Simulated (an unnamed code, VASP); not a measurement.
# One calculation of Co, two programs

```
Co
1.0
     2.47200    0.00000    0.00000
    -1.23600    2.14081    0.00000
     0.00000    0.00000    4.02114
Co
2
Direct
  0.66667 0.33333 0.75000
  0.33333 0.66667 0.25000
```

Alike in both runs: task relaxation of cell and atoms; functional PBE; k mesh 12 × 12 × 7; occupations fermi-dirac, width 0.05 eV; collinear spin.

|  | VASP | unnamed code |
| --- | --- | --- |
| version | VASP 6.6.1 | unnamed code |
| potentials or method | VASP PAW PBE potentials, release 64 (Co), cutoff 600 eV | all-electron LAPW, scalar-relativistic |

|  | VASP | unnamed code | unnamed code less VASP |
| --- | --- | --- | --- |
| net moment per atom (μB) | 1.62 | 1.63 | +0.011 |
| size of the moment on the site where the two differ most (μB) | 1.64 | 1.69 | +0.056 |
| relaxed volume (Å³/atom) | 10.83 | 10.87 | +0.038 |
| relaxed length of the cell vector where the two differ most in proportion (Å) | 4.021 | 4.027 | +0.0053 |

Site moments also hang on the region over which each program counts them. The unnamed code ran all-electron here, and VASP with PAW potentials.

Cost of the runs:

|  | VASP | unnamed code |
| --- | --- | --- |
| wall time | not given | 79 s |
| run on | 1 core | 2 threads |
| processor | AMD EPYC 9R45 (Zen 5) | Arm Neoverse V1 |
| launch command | `mpirun -np 1 vasp_std > vasp.out` | `dft run input.yaml --threads 2 --pin off --max-ram 6144MiB --backend cpu --events-out ev --progress --plain --runs-dir out` |

Each time is that of a single run on a host shared with other jobs, which can slow it. The unnamed code's time covers its whole relaxation, of 5 steps. The unnamed code was a development build. These times show the scale of the cost.
